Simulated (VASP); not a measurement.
# In16P16F (a cell with a defect) in VASP: further runs

The runs below take In16P16F (a cell with a defect) through single point, with PBE.

All numbers are computed with VASP 6.6.1; they aren't measurements. Logs are shortened: lines on timing, memory, paths and dates and some standing lists are left out, and cuts for length are marked.

### 1 The cell of the first run

The cell holds a defect, 33 atoms: a = 10.233 Å, b = 10.233 Å, c = 10.233 Å, α = 109.47°, β = 109.47°, γ = 109.47°.

### 2 Single point, PBE

INCAR

```
SYSTEM = In16P16F
PREC     = Accurate       ! precision mode
ENCUT    = 520            ! plane-wave cutoff, eV
EDIFF    = 1E-6           ! SCF threshold, eV
ISMEAR   = -1             ! smearing method
SIGMA    = 0.01           ! smearing width, eV
LREAL    = Auto         
LASPH    = .TRUE.         ! aspherical terms in the spheres
NELM     = 120            ! most SCF steps
ALGO     = Normal         ! electronic algorithm
ISIF     = 2              ! what is computed and relaxed
LWAVE    = .FALSE.        ! write WAVECAR
LCHARG   = .FALSE.        ! write CHGCAR
GGA      = PE             ! functional
NBANDS   = 170            ! bands
NELECT   = 296.0        
GGA_COMPAT= .FALSE.
```

KPOINTS

```
regular mesh
0
G
  1 1 1
  0 0 0
```

POSCAR

```
In16P16F
1.0
   -5.9082634700      5.9082634700     -5.9082634700
    5.9082634700      5.9082634700      5.9082634700
    5.9082634700     -5.9082634700     -5.9082634700
In P F
16 16 1
Direct
   -0.0001187320      0.0020131973     -0.0063284246
   -0.0001192398      0.2615049257      0.7523538046
   -0.0001201707      0.5101485429      0.5030136207
   -0.0001189013      0.7487853280      0.2401317252
    0.2383324656     -0.0141533126      0.7406818471
    0.2479258089      0.2485971568      0.5003472704
    0.2514985169      0.5014659578      0.2523957348
    0.2530452488      0.7479026659     -0.0074758007
    0.4992595565     -0.0031626044      0.4998772507
    0.4840378251      0.2333315037      0.2366532920
    0.5005023921      0.4974573350      0.0005006547
    0.5157218387      0.7491747825      0.7524946243
    0.7518389325      0.0005562548      0.2523050990
    0.7482647858      0.2498487936      0.0007814479
    0.7467120453      0.4947336920      0.7393542150
    0.7614255056      0.7473946486      0.5022240486
   -0.0001200014      0.0182191435      0.7520010782
   -0.0001148392      0.2551624530      0.5006031832
   -0.0001168702      0.5018598130      0.2488060168
   -0.0001235558      0.7483384115     -0.0122436145
    0.2468929335     -0.0040360421      0.4954641097
    0.2441562580      0.2470796212      0.2483418364
    0.2528159090      0.5033408742      0.0032286136
    0.2720131741      0.7481132185      0.7520565937
    0.4971946520     -0.0070780527      0.2476555095
    0.4927287882      0.2420110422     -0.0071028484
    0.5025662811      0.4956104302      0.7503460234
    0.5070302831      0.7491667429      0.5000494672
    0.7556039981      0.0028017539      0.0040654924
    0.7469452780      0.2504042867      0.7502969396
    0.7277442893      0.4759786043      0.4799198638
    0.7528690152      0.7489545824      0.2484468588
   -0.0001008757      0.7469214977      0.6231661839
```

Potentials or basis: VASP PAW PBE potentials, release 64 (In_d, P, F).

Launch:

```
cat potpaw_PBE.64/In_d/POTCAR potpaw_PBE.64/P/POTCAR potpaw_PBE.64/F/POTCAR > POTCAR
mpirun -np 1 vasp_gam > vasp.out
```

OUTCAR:

```text
SYSTEM = In16P16F
   PREC = Accurate
   ENCUT = 520
   EDIFF = 1E-6
   ISMEAR = -1
   LREAL = Auto
   LASPH = .TRUE.
   NELM = 120
   ISIF = 2
   GGA = PE
   NELECT = 296.0

 ion  position               nearest neighbor table
   1  1.000  0.002  0.994-  17 2.53  22 2.54  29 2.54  20 2.58
   2  1.000  0.262  0.752-  17 2.49  23 2.55  30 2.55  18 2.56
   3  1.000  0.510  0.503-  33 2.32  19 2.57  18 2.60  24 2.61  31 2.61   5 3.97  16 3.97
   4  1.000  0.749  0.240-  19 2.56  32 2.56  21 2.56  20 2.58
   5  0.238  0.986  0.741-  33 2.34  21 2.57  26 2.60  24 2.60  17 2.60   3 3.97  16 3.98
   6  0.248  0.249  0.500-  22 2.56  18 2.56  27 2.56  21 2.57
   7  0.251  0.501  0.252-  23 2.56  28 2.56  19 2.56  22 2.57
   8  0.253  0.748  0.993-  24 2.53  23 2.54  25 2.54  20 2.58
   9  0.499  0.997  0.500-  25 2.56  28 2.56  30 2.56  21 2.56
  10  0.484  0.233  0.237-  31 2.49  22 2.54  25 2.55  26 2.56
  11  0.501  0.497  0.001-  27 2.56  26 2.56  23 2.56  32 2.56
  12  0.516  0.749  0.752-  24 2.49  29 2.54  27 2.55  28 2.56
  13  0.752  0.001  0.252-  29 2.56  18 2.56  25 2.56  32 2.57
  14  0.748  0.250  0.001-  30 2.56  26 2.56  19 2.56  29 2.57
  15  0.747  0.495  0.739-  31 2.53  30 2.54  27 2.54  20 2.58
  16  0.761  0.747  0.502-  33 2.34  32 2.57  28 2.60  31 2.60  17 2.60   3 3.97   5 3.98
  17  1.000  0.018  0.752-   2 2.49   1 2.53   5 2.60  16 2.60
  18  1.000  0.255  0.501-   2 2.56   6 2.56  13 2.56   3 2.60
  19  1.000  0.502  0.249-   4 2.56   7 2.56  14 2.56   3 2.57
  20  1.000  0.748  0.988-   1 2.58  15 2.58   8 2.58   4 2.58
  21  0.247  0.996  0.495-   4 2.56   9 2.56   6 2.57   5 2.57
  22  0.244  0.247  0.248-   1 2.54  10 2.54   6 2.56   7 2.57
[... 8 lines left out ...]
  31  0.728  0.476  0.480-  10 2.49  15 2.53  16 2.60   3 2.61
  32  0.753  0.749  0.248-   4 2.56  11 2.56  13 2.57  16 2.57
  33  1.000  0.747  0.623-   3 2.32   5 2.34  16 2.34

  LATTYP: Found a body centered cubic cell.
 ALAT       =    11.8165269400

  Lattice vectors:

 A1 = (  -5.9082634700,   5.9082634700,  -5.9082634700)
 A2 = (   5.9082634700,   5.9082634700,   5.9082634700)
 A3 = (   5.9082634700,  -5.9082634700,  -5.9082634700)

Analysis of symmetry for initial positions (statically):
=====================================================================
 Subroutine PRICEL returns:
 Original cell was already a primitive cell.

 Routine SETGRP: Setting up the symmetry group for a
 body centered cubic supercell.

 Subroutine GETGRP returns: Found  1 space group operations
 (whereof  1 operations were pure point group operations)
 out of a pool of 48 trial point group operations.

The static configuration has the point symmetry C_1 .

Analysis of symmetry for dynamics (positions and initial velocities):
=====================================================================
 Subroutine PRICEL returns:
 Original cell was already a primitive cell.

 Routine SETGRP: Setting up the symmetry group for a
 body centered cubic supercell.

 Subroutine GETGRP returns: Found  1 space group operations
 (whereof  1 operations were pure point group operations)
 out of a pool of 48 trial point group operations.

The dynamic configuration has the point symmetry C_1 .

 Subroutine INISYM returns: Found  1 space group operations
 (whereof  1 operations are pure point group operations),
 and found     1 'primitive' translations

----------------------------------------------------------------------------------------

                                     Primitive cell

  volume of cell :     824.9727

  direct lattice vectors                    reciprocal lattice vectors
    -5.908263470  5.908263470 -5.908263470     0.000000000  0.084627235 -0.084627235
     5.908263470  5.908263470  5.908263470     0.084627235  0.084627235  0.000000000
     5.908263470 -5.908263470 -5.908263470     0.084627235  0.000000000 -0.084627235

  length of vectors
    10.233412515 10.233412515 10.233412515     0.119680983  0.119680983  0.119680983

  position of ions in fractional coordinates (direct lattice)
     0.999881268  0.002013197  0.993671575
     0.999880760  0.261504926  0.752353805
     0.999879829  0.510148543  0.503013621
     0.999881099  0.748785328  0.240131725
     0.238332466  0.985846687  0.740681847
     0.247925809  0.248597157  0.500347270
[... 25 lines left out ...]
     0.752869015  0.748954582  0.248446859
     0.999899124  0.746921498  0.623166184

  ion indices of the primitive-cell ions
   primitive index   ion index
                 1           1
                 2           2
                 3           3
                 4           4
                 5           5
                 6           6
[... 25 lines left out ...]
                32          32
                33          33

----------------------------------------------------------------------------------------

 KPOINTS: regular mesh

Automatic generation of k-mesh.
 Grid dimensions read from file:
 generate k-points for:    1    1    1

 Generating k-lattice:

  Cartesian coordinates                     Fractional coordinates (reciprocal lattice)
     0.000000000  0.084627235 -0.084627235     1.000000000  0.000000000  0.000000000
     0.084627235  0.084627235  0.000000000     0.000000000  1.000000000  0.000000000
     0.084627235  0.000000000 -0.084627235     0.000000000  0.000000000  1.000000000

  Length of vectors
     0.119680983  0.119680983  0.119680983

  Shift w.r.t. Gamma in fractional coordinates (k-lattice)
     0.000000000  0.000000000  0.000000000

 Subroutine IBZKPT returns following result:
 ===========================================

 Found      1 irreducible k-points:

 Following reciprocal coordinates:
            Coordinates               Weight
  0.000000  0.000000  0.000000      1.000000
   k-points           NKPTS =      1   k-points in BZ     NKDIM =      1   number of bands    NBANDS=    170
   number of dos      NEDOS =    301   number of ions     NIONS =     33
   total plane-waves  NPLWV = 512000
   dimension x,y,z NGX =    80 NGY =   80 NGZ =   80
   dimension x,y,z NGXF=   160 NGYF=  160 NGZF=  160
   ions per type =              16  16   1
   NGX,Y,Z   is equivalent  to a cutoff of  13.00, 13.00, 13.00 a.u.
   NGXF,Y,Z  is equivalent  to a cutoff of  25.99, 25.99, 25.99 a.u.
 SYSTEM =  In16P16F
   PREC   = accura    normal or accurate (medium, high low for compatibility)
   ISTART =      0    job   : 0-new  1-cont  2-samecut
   ICHARG =      2    charge: 1-file 2-atom 10-const
   ISPIN  =      1    spin polarized calculation?
   LNONCOLLINEAR =      F non collinear calculations
   LSORBIT =      F    spin-orbit coupling
   LASPH  =      T    aspherical Exc in radial PAW
   ENCUT  =  520.0 eV  38.22 Ry    6.18 a.u.  19.03 19.03 19.03*2*pi/ulx,y,z
   NELM   =    120;   NELMIN=  2; NELMDL= -5     # of ELM steps
   EDIFF  = 0.1E-05   stopping-criterion for ELM
   LREAL  =      T    real-space projection
   EDIFFG = 0.1E-04   stopping-criterion for IOM
   NSW    =      0    number of steps for IOM
   IBRION =     -1    ionic relax: 0-MD 1-quasi-New 2-CG
   NFREE  =      0    steps in history (QN), initial steepest desc. (CG)
   ISIF   =      2    stress and relaxation
   ISYM   =      2    0-nonsym 1-usesym 2-fastsym
   POTIM  = 0.5000    time-step for ionic-motion
   TEBEG  =    0.0;   TEEND  =   0.0 temperature during run
   PSTRESS=    0.0 pullay stress
   NELECT =     296.0000    total number of electrons
   NUPDOWN=      -1.0000    fix difference up-down
   EMIN   =  10.00;   EMAX   =-10.00  energy-range for DOS
   EFERMI =   0.00;   METHOD = LEGACY
   ISMEAR =    -1;   SIGMA  =   0.01  broadening in eV -4-tet -1-fermi 0-gaus
   EFERMI_NEDOS =   21; number of points for ismear=-14 and -15
   IALGO  =     38    algorithm
   IMIX   =      4    mixing-type and parameters
     AMIX     =   0.40;   BMIX     =  1.00
     AMIX_MAG =   1.60;   BMIX_MAG =  1.00
  volume/ion in A,a.u.               =      25.00       168.70
  Fermi-wavevector in a.u.,A,eV,Ry     =   1.163301  2.198321 18.412355  1.353270
  Thomas-Fermi vector in A             =   2.299853
   LORBIT       =      0    0 simple, 1 ext, 2 COOP (PROOUT), +10 PAW based schemes
   GGA     = PE    functional components
   LHFCALC =     F    Hartree Fock is set to
   AEXX    =    0.0000 exact exchange contribution
   IVDW    =     0    specifies the selected vdW correction
   LEPSILON=     F    determine dielectric tensor
   LRPA    =     F    only Hartree local field effects (RPA)
 non-spin polarized calculation
  energy-cutoff  :      520.00
  volume of cell :      824.97
 maximum number of plane-waves:     11077
 NGX is ok and might be reduce to    80
   NGX = 39   NGY = 39   NGZ = 39

 number of electron     296.0000013 magnetization

 Free energy of the ion-electron system (eV)
  ---------------------------------------------------
  ext. energy  EPLUGINS =         0.00000000
  ---------------------------------------------------
  free energy    TOTEN  =      -129.47788609 eV

  energy without entropy =     -129.47788609  energy(sigma->0) =     -129.47788609

 E-fermi :   5.3639     XC(G=0):  -9.2438

 val. band max:        5.0810905665   @ k =   0.0000   0.0000   0.0000
 cond. band min:       5.6233330511   @ k =   0.0000   0.0000   0.0000
 fundamental gap:      0.5422424846
 Fermi energy:         5.3639177588

 k-point     1 :       0.0000    0.0000    0.0000
  band No.  band energies     occupation
      1     -17.8829      2.00000
      2      -9.3867      2.00000
      3      -9.3866      2.00000
      4      -9.3630      2.00000
      5      -9.3419      2.00000
      6      -9.3417      2.00000
[... 152 lines left out ...]
    159       7.8873      0.00000
    160       7.8997      0.00000
 [bands above 160 left out]

------------------------ aborting loop because EDIFF is reached ----------------------------------------

  FORCE on cell =-STRESS in cart. coord.  units (eV):
  Direction    XX          YY          ZZ          XY          YZ          ZX
  --------------------------------------------------------------------------------------
  -------------------------------------------------------------------------------------
  Total       22.2709851     22.2082912     22.1977662      2.3837278     -2.4613979      2.3860713
  in kB       43.2524246     43.1306669     43.1102263      4.6294318     -4.7802748      4.6339832
  external PRESSURE =      43.1644393 kB  Pullay stress =       0.0000000 kB

 VOLUME and BASIS-vectors are now :
 -----------------------------------------------------------------------------
  energy-cutoff  :      520.00
  volume of cell :      824.97
      direct lattice vectors                 reciprocal lattice vectors
    -5.908263470  5.908263470 -5.908263470     0.000000000  0.084627235 -0.084627235
     5.908263470  5.908263470  5.908263470     0.084627235  0.084627235  0.000000000
     5.908263470 -5.908263470 -5.908263470     0.084627235  0.000000000 -0.084627235

 POSITION                                       TOTAL-FORCE (eV/Angst)
 -----------------------------------------------------------------------------------
     -0.02479      0.04858    -11.76654         0.024249      0.011502      0.005694
      0.08259      3.00749     -8.80762         0.032809     -0.002498     -0.000051
      0.07848      5.94971     -5.86540        -0.006819      0.008189      0.004841
     -0.06478      8.91282     -2.90230        -0.026666      0.017686      0.015397
      8.79265      2.85663      0.04037        -0.002111     -0.003881      0.012353
      2.96015     -0.02259     -2.95222         0.006282     -0.028324     -0.015213
[... 25 lines left out ...]
      1.44476      7.40528     -1.49102        -0.007382     -0.001660     -0.009017
      2.18717      6.63885     -5.17649        -0.194416      0.228741      0.229576
 -----------------------------------------------------------------------------------
    total drift:                               -0.019254      0.009335      0.023301

  FREE ENERGIE OF THE ION-ELECTRON SYSTEM (eV)
  ---------------------------------------------------
  free  energy   TOTEN  =      -129.4778860856 eV

  energy  without entropy=     -129.4778860856  energy(sigma->0) =     -129.47788609
```

Run time: 5.1 min. Hardware: 1 thread of Intel Xeon Platinum 8375C at 2.90GHz (Ice Lake), shared host; peak memory 0.95 GiB.

What came out:

```yaml
Free_energy: -129.4779 eV
Largest_force: 0.378 eV/Å
```

Forces on the atoms (eV/Å):
```
In   0.024  0.012  0.006
In   0.033 -0.002  0.000
In  -0.007  0.008  0.005
In  -0.027  0.018  0.015
In  -0.002 -0.004  0.012
In   0.006 -0.028 -0.015
In   0.011 -0.012 -0.013
In  -0.008  0.020 -0.019
In   0.007 -0.028 -0.017
In   0.012 -0.017 -0.011
In   0.005 -0.019 -0.026
In   0.012 -0.009 -0.020
In   0.009 -0.012 -0.015
In   0.010 -0.014 -0.011
In  -0.008 -0.024  0.021
In  -0.004  0.015 -0.006
P    0.052  0.010  0.010
P    0.021 -0.004 -0.004
P    0.011  0.003  0.003
P   -0.033  0.035  0.034
P   -0.007 -0.008 -0.002
P    0.015 -0.021 -0.014
P    0.019 -0.004 -0.020
P   -0.001  0.000 -0.038
P    0.007 -0.017 -0.019
P    0.003 -0.020 -0.012
P    0.007 -0.020 -0.018
P    0.002 -0.013 -0.019
P    0.015 -0.014 -0.020
P    0.020 -0.020 -0.005
P   -0.001 -0.036 -0.002
P   -0.007 -0.002 -0.009
F   -0.194  0.229  0.230
```

Caveat: the k points lie up to 0.75 Å⁻¹ apart; the cell carries a net charge on a neutralising background, which shifts energy and pressure; the cell is charged against a uniform background, so pressure and absolute levels hang on convention; spin-orbit coupling is left out, which moves the levels of the heavy elements.

### 3 Single point, PBE

INCAR

```
SYSTEM = In16P16F
ALGO     = Normal         ! electronic algorithm
EDIFF    = 1E-6           ! SCF threshold, eV
ENCUT    = 520            ! plane-wave cutoff, eV
GGA      = PE             ! functional
GGA_COMPAT= .False.      
ISIF     = 2              ! what is computed and relaxed
ISMEAR   = -1             ! smearing method
LASPH    = .True.         ! aspherical terms in the spheres
LCHARG   = .False.        ! write CHGCAR
LREAL    = Auto         
LWAVE    = .False.        ! write WAVECAR
NBANDS   = 170            ! bands
NELECT   = 296.0        
NELM     = 120            ! most SCF steps
PREC     = Accurate       ! precision mode
SIGMA    = 0.01           ! smearing width, eV
```

KPOINTS

```
k-points
0
Gamma
  1 1 1
  0 0 0
```

POSCAR

```
In16P16F
1.0
   -5.9082634700      5.9082634700     -5.9082634700
    5.9082634700      5.9082634700      5.9082634700
    5.9082634700     -5.9082634700     -5.9082634700
In P F
16 16 1
Direct
   -0.0001196629     -0.0047493650      0.0008201225
   -0.0001200860      0.2412214701      0.7470045170
   -0.0001205092      0.5042679656      0.5086046036
   -0.0001194090      0.7535974018      0.2612267560
    0.2536859616     -0.0047501267      0.7469034721
    0.2513290931      0.2537791362      0.4991975248
    0.2479114223      0.5016891198      0.2465017864
    0.2382581629      0.7425049716     -0.0146840100
    0.5005253261      0.0022742723      0.4957154526
    0.4854307894      0.2392570181      0.2327232878
    0.4992356917      0.5016298808     -0.0049294518
    0.5143293821      0.7537066555      0.7471733484
    0.7484317554      0.0023310572      0.2477491919
    0.7518495109      0.2536583732     -0.0015286217
    0.7615021779      0.5041271458      0.7469378308
    0.7460742099      0.7414445077      0.4930975937
   -0.0001194937     -0.0109433170      0.7469678735
   -0.0001194937      0.2499495846      0.4999760107
   -0.0001193244      0.5014211054      0.2534059301
   -0.0001194090      0.7542839825      0.0180042750
    0.2530744452      0.0051775789      0.5020771357
    0.2446737535      0.2500306575      0.2451835480
    0.2469592813      0.4968909249     -0.0058519733
    0.2710504547      0.7544083846      0.7470225426
    0.4933862572     -0.0050358282      0.2406644536
    0.4978526288      0.2499550854     -0.0081308155
    0.5063740836      0.5014580875      0.7471579462
    0.5019074581      0.7519821217      0.4938970672
    0.7550870950      0.0052375796      0.0003905547
    0.7528011441      0.2498124038      0.7470695954
    0.7287087013      0.4832380977      0.4758518327
    0.7466865725      0.7519841528      0.2488833661
   -0.0001214401      0.6146079163      0.7470865208
```

Potentials or basis: VASP PAW PBE potentials, release 64 (In_d, P, F).

Launch:

```
cat potpaw_PBE.64/In_d/POTCAR potpaw_PBE.64/P/POTCAR potpaw_PBE.64/F/POTCAR > POTCAR
mpirun -np 1 vasp_gam > vasp.out
```

Run time: 5.4 min. Hardware: 1 thread of Intel Xeon Platinum 8375C at 2.90GHz (Ice Lake), shared host; peak memory 0.95 GiB.

The run converged. Its results:

* Free energy: -129.5272 eV
* Largest force: 0.502 eV/Å

Forces on the atoms (eV/Å):
```
In   0.031 -0.005 -0.005
In  -0.010 -0.017 -0.017
In   0.010 -0.008 -0.008
In   0.033  0.007  0.007
In   0.004  0.048 -0.002
In   0.015  0.009  0.008
In   0.004  0.009  0.006
In   0.008 -0.010  0.014
In   0.002  0.005  0.017
In   0.005  0.009  0.018
In   0.002  0.017  0.005
In   0.005  0.018  0.009
In   0.015  0.008  0.009
In   0.004  0.006  0.009
In   0.008  0.014 -0.010
In   0.004 -0.002  0.048
P   -0.028 -0.028 -0.028
P    0.008  0.001  0.001
P    0.022  0.011  0.011
P    0.049  0.006  0.006
P    0.012  0.022  0.007
P    0.021  0.008  0.015
P    0.002  0.003  0.013
P    0.005  0.041  0.011
P    0.008  0.011  0.022
P    0.008  0.024  0.008
P    0.008  0.022  0.011
P    0.008  0.008  0.024
P    0.021  0.015  0.008
P    0.002  0.013  0.003
P    0.005  0.011  0.041
P    0.012  0.007  0.022
F   -0.302 -0.284 -0.284
```

Levels at points of the mesh, in eV from the Fermi level:
| k point | band 146 | band 147 | band 148 | band 149 | band 150 | band 151 |
| --- | --- | --- | --- | --- | --- | --- |
| (0.00, 0.00, 0.00) | -0.31 | -0.27 | -0.27 | 0.28 | 1.43 | 1.43 |

Caveat: the k points lie up to 0.75 Å⁻¹ apart; the cell carries a net charge on a neutralising background, which shifts energy and pressure; the cell is charged against a uniform background, so pressure and absolute levels hang on convention; spin-orbit coupling is left out, which moves the levels of the heavy elements.
